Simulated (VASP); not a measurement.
Set up this calculation in VASP 6.6.1, as the native input.

```yaml
Task: single point
Functional: PBE
Potentials_or_basis: VASP PAW PBE potentials, release 64 (Pt, Sb)
Cutoff: 500 eV
k_mesh: 12 × 12 × 12
Occupations: gaussian, width 0.05 eV
Spin: no spin polarisation
Dipole_correction: no
Further_INCAR_settings: ALGO = Normal; EDIFF = 1e-06; NBANDS = 14
```

The structure of SbPt lies in POSCAR:

```
SbPt
1.0
    0.0000000000      2.7746615681      2.7746615681
    2.7746615681      0.0000000000      2.7746615681
    2.7746615681      2.7746615681      0.0000000000
Pt Sb
1 1
Direct
    0.5000000000      0.5000000000      0.5000000000
    0.0000000000      0.0000000000      0.0000000000
```

These files were run (other wordings do the same):

INCAR

```
PREC = Accurate
ENCUT = 500
EDIFF = 1E-6
ISMEAR = 0
SIGMA = 0.05
LREAL = False
LASPH = True
NELM = 120
ALGO = Normal
ISIF = 2
LWAVE = False
LCHARG = True
GGA = PE
LELF = True
LVHAR = True
NBANDS = 14
GGA_COMPAT = False
```

KPOINTS

```
regular mesh
0
Gamma
  12 12 12
```

Potentials or basis: VASP PAW PBE potentials, release 64 (Pt, Sb).

Launch:

```bash
$ cat potpaw_PBE.64/Pt/POTCAR potpaw_PBE.64/Sb/POTCAR > POTCAR
$ mpirun -np 1 vasp_std > vasp.out
```

Results of the run:

| Item | Value |
| --- | --- |
| Pressure | -0.3 GPa |
| Band gap on the k mesh | zero (an odd number of electrons rules out a gap without spin polarisation) |

Caveat: spin-orbit coupling is left out, which moves the levels of the heavy elements; an odd number of electrons without spin polarisation forces a metal; a magnetic or distorted state may lie lower.

It took 79 s on 1 thread of Intel Xeon 8259CL (shared host), peak memory 0.2 GiB.
